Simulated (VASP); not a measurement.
# Si3N2 in VASP: single point with PBE

Aim: the single point of Si3N2 with PBE.

All numbers are computed with VASP 6.6.1; they aren't measurements. Logs are shortened: lines on timing, memory, paths and dates and some standing lists are left out, and cuts for length are marked.

### 1 The cell of the first run

The typed cell holds 10 atoms: a = 6.608 Å, b = 6.608 Å, c = 3.036 Å, α = 90.00°, β = 90.00°, γ = 90.00°.

The cell was generated, and may not be a known phase.

### 2 Single point, PBE

Input file INCAR:

```
ALGO = Normal
EDIFF = 1E-6
ENCUT = 600
GGA = PE
GGA_COMPAT = False
ISIF = 2
ISMEAR = 0
LASPH = True
LCHARG = False
LREAL = False
LWAVE = False
NBANDS = 33
NELM = 120
PREC = Accurate
SIGMA = 0.2
```

Input file KPOINTS:

```
k-points
0
Gamma
  3 3 4
```

Input file POSCAR:

```
Si3N2
1.0
    6.6081707899      0.0000000000      0.0000000000
    0.0000000000      6.6081707899      0.0000000000
    0.0000000000      0.0000000000      3.0360885964
Si N
6 4
Direct
    0.5000000000      0.5000000000      0.0000000000
    0.0000000000      0.0000000000      0.0000000000
    0.1209202371      0.6209202371      0.5000591788
    0.6209202371      0.8790797629      0.4999408212
    0.3790797629      0.1209202371      0.4999408212
    0.8790797629      0.3790797629      0.5000591788
    0.2062606374      0.7062606374      0.0000109993
    0.7062606374      0.7937393626      0.9999890007
    0.2937393626      0.2062606374      0.9999890007
    0.7937393626      0.2937393626      0.0000109993
```

Potentials or basis: VASP PAW PBE potentials, release 64 (Si, N).

Launch:

```bash
> cat potpaw_PBE.64/Si/POTCAR potpaw_PBE.64/N/POTCAR > POTCAR
> mpirun -np 1 vasp_std > vasp.out
```

OUTCAR:

```text
EDIFF = 1E-6
   ENCUT = 600
   GGA = PE
   ISIF = 2
   ISMEAR = 0
   LASPH = True
   LREAL = False
   NELM = 120
   PREC = Accurate

 ion  position               nearest neighbor table
   1  0.500  0.500  0.000-   7 2.37   8 2.37   9 2.37  10 2.37   3 3.04   4 3.04   5 3.04   6 3.04
                             3 3.04   6 3.04   4 3.04   5 3.04
   2  0.000  0.000  0.000-   7 2.37   8 2.37   9 2.37  10 2.37   3 3.04   4 3.04   5 3.04   6 3.04
                             3 3.04   6 3.04   4 3.04   5 3.04
   3  0.121  0.621  0.500-   7 1.71   7 1.71   6 2.26   2 3.04   1 3.04   2 3.04   1 3.04
   4  0.621  0.879  0.500-   8 1.71   8 1.71   5 2.26   1 3.04   2 3.04   2 3.04   1 3.04
   5  0.379  0.121  0.500-   9 1.71   9 1.71   4 2.26   1 3.04   2 3.04   2 3.04   1 3.04
   6  0.879  0.379  0.500-  10 1.71  10 1.71   3 2.26   2 3.04   1 3.04   2 3.04   1 3.04
   7  0.206  0.706  0.000-   3 1.71   3 1.71   2 2.37   1 2.37
   8  0.706  0.794  1.000-   4 1.71   4 1.71   1 2.37   2 2.37
   9  0.294  0.206  1.000-   5 1.71   5 1.71   1 2.37   2 2.37
  10  0.794  0.294  0.000-   6 1.71   6 1.71   2 2.37   1 2.37

  LATTYP: Found a simple tetragonal cell.
 ALAT       =     6.6081707899
 C/A-ratio  =     0.4594446319

  Lattice vectors:

 A1 = (   6.6081707899,   0.0000000000,   0.0000000000)
 A2 = (   0.0000000000,   6.6081707899,   0.0000000000)
 A3 = (   0.0000000000,   0.0000000000,   3.0360885964)

Analysis of symmetry for initial positions (statically):
=====================================================================
 Subroutine PRICEL returns:
 Original cell was already a primitive cell.

 Routine SETGRP: Setting up the symmetry group for a
 simple tetragonal supercell.

 Subroutine GETGRP returns: Found  8 space group operations
 (whereof  4 operations were pure point group operations)
 out of a pool of 16 trial point group operations.

The static configuration has the point symmetry S_4 .
 The point group associated with its full space group is D_2d.

Analysis of symmetry for dynamics (positions and initial velocities):
=====================================================================
 Subroutine PRICEL returns:
 Original cell was already a primitive cell.

 Routine SETGRP: Setting up the symmetry group for a
 simple tetragonal supercell.

 Subroutine GETGRP returns: Found  8 space group operations
 (whereof  4 operations were pure point group operations)
 out of a pool of 16 trial point group operations.

[... 102 lines left out ...]
   LREAL  =      F    real-space projection
[... 7 lines left out ...]
   TEBEG  =    0.0;   TEEND  =   0.0 temperature during run
   PSTRESS=    0.0 pullay stress
   NELECT =      44.0000    total number of electrons
   NUPDOWN=      -1.0000    fix difference up-down
   EMIN   =  10.00;   EMAX   =-10.00  energy-range for DOS
   EFERMI =   0.00;   METHOD = LEGACY
   ISMEAR =     0;   SIGMA  =   0.20  broadening in eV -4-tet -1-fermi 0-gaus
   EFERMI_NEDOS =   21; number of points for ismear=-14 and -15
   IALGO  =     38    algorithm
   IMIX   =      4    mixing-type and parameters
     AMIX     =   0.40;   BMIX     =  1.00
     AMIX_MAG =   1.60;   BMIX_MAG =  1.00
  volume/ion in A,a.u.               =      13.26        89.47
  Fermi-wavevector in a.u.,A,eV,Ry     =   1.133444  2.141899 17.479341  1.284695
  Thomas-Fermi vector in A             =   2.270147
   LORBIT       =      0    0 simple, 1 ext, 2 COOP (PROOUT), +10 PAW based schemes
   GGA     = PE    functional components
   LHFCALC =     F    Hartree Fock is set to
   AEXX    =    0.0000 exact exchange contribution
   IVDW    =     0    specifies the selected vdW correction
   LEPSILON=     F    determine dielectric tensor
   LRPA    =     F    only Hartree local field effects (RPA)
 non-spin polarized calculation
 Gauss-broadening in eV      SIGMA  =   0.20
  energy-cutoff  :      600.00
  volume of cell :      132.58
 maximum number of plane-waves:      4464
 NGX is ok and might be reduce to    54
   NGX = 27   NGY = 27   NGZ = 13

 number of electron      44.0000003 magnetization

 Free energy of the ion-electron system (eV)
  ---------------------------------------------------
  ext. energy  EPLUGINS =         0.00000000
  ---------------------------------------------------
  free energy    TOTEN  =       -62.92135300 eV

  energy without entropy =      -62.88403008  energy(sigma->0) =      -62.90269154

 E-fermi :   7.7669     XC(G=0): -10.5523

 val. band max:        7.4498393859   @ k =   0.0000   0.0000   0.2500
 cond. band min:       7.8612018018   @ k =   0.3333   0.0000   0.0000
 fundamental gap:      0.4113624159
 Fermi energy:         7.7669372755

 k-point     1 :       0.0000    0.0000    0.0000
  band No.  band energies     occupation
      1     -10.4427      2.00000
      2      -9.6690      2.00000
      3      -9.6690      2.00000
      4      -9.5229      2.00000
      5      -2.7907      2.00000
      6      -1.6628      2.00000
[... 313 lines left out ...]
     32      12.1799      0.00000
     33      12.2737      0.00000

------------------------ aborting loop because EDIFF is reached ----------------------------------------

  FORCE on cell =-STRESS in cart. coord.  units (eV):
  Direction    XX          YY          ZZ          XY          YZ          ZX
  --------------------------------------------------------------------------------------
  -------------------------------------------------------------------------------------
  Total        0.1815383      0.1815383      0.0163424      0.0000000      0.0000000      0.0000000
  in kB        2.1938239      2.1938239      0.1974918      0.0000000      0.0000000      0.0000000
  external PRESSURE =       1.5283799 kB  Pullay stress =       0.0000000 kB

 VOLUME and BASIS-vectors are now :
 -----------------------------------------------------------------------------
  energy-cutoff  :      600.00
  volume of cell :      132.58
      direct lattice vectors                 reciprocal lattice vectors
     6.608170790  0.000000000  0.000000000     0.151327808  0.000000000  0.000000000
     0.000000000  6.608170790  0.000000000     0.000000000  0.151327808  0.000000000
     0.000000000  0.000000000  3.036088596     0.000000000  0.000000000  0.329371152

 POSITION                                       TOTAL-FORCE (eV/Angst)
 -----------------------------------------------------------------------------------
      3.30409      3.30409      0.00000         0.000000      0.000000     -0.000000
      0.00000      0.00000      0.00000         0.000000      0.000000     -0.000000
      0.79906      4.10315      1.51822        -0.009766     -0.009766     -0.004926
      4.10315      5.80911      1.51786        -0.009766      0.009766      0.004926
      2.50502      0.79906      1.51786         0.009766     -0.009766      0.004926
      5.80911      2.50502      1.51822         0.009766      0.009766     -0.004926
      1.36301      4.66709      0.00003         0.004312      0.004312      0.004740
      4.66709      5.24517      3.03606         0.004312     -0.004312     -0.004740
      1.94108      1.36301      3.03606        -0.004312      0.004312     -0.004740
      5.24517      1.94108      0.00003        -0.004312     -0.004312      0.004740
 -----------------------------------------------------------------------------------
    total drift:                               -0.000000      0.000000      0.000000

  FREE ENERGIE OF THE ION-ELECTRON SYSTEM (eV)
  ---------------------------------------------------
  free  energy   TOTEN  =       -62.9213530004 eV

  energy  without entropy=      -62.8840300777  energy(sigma->0) =      -62.90269154
```

It took 66 s on 1 thread of Intel Xeon 8481C, shared host; peak memory 0.25 GiB.

What came out:

* Free energy: -62.9214 eV
* Pressure: 0.2 GPa
* Largest force: 0.015 eV/Å
* Band gap on the k mesh: zero (bands 22 and 23 overlap by 2.06 eV)

Forces in eV/Å, atoms in the order of the input:
```
Si   0.000  0.000  0.000
Si   0.000  0.000  0.000
Si  -0.010 -0.010 -0.005
Si  -0.010  0.010  0.005
Si   0.010 -0.010  0.005
Si   0.010  0.010 -0.005
N    0.004  0.004  0.005
N    0.004 -0.004 -0.005
N   -0.004  0.004 -0.005
N   -0.004 -0.004  0.005
```

Stress tensor (GPa, compression positive):
```
0.22 0.00 0.00
0.00 0.22 0.00
0.00 0.00 0.02
```

Caveat: the k points lie up to 0.52 Å⁻¹ apart, too coarse for converged energies and pressures of a metal.

The gap in the log of VASP goes by the Fermi energy; the results here count the filled bands.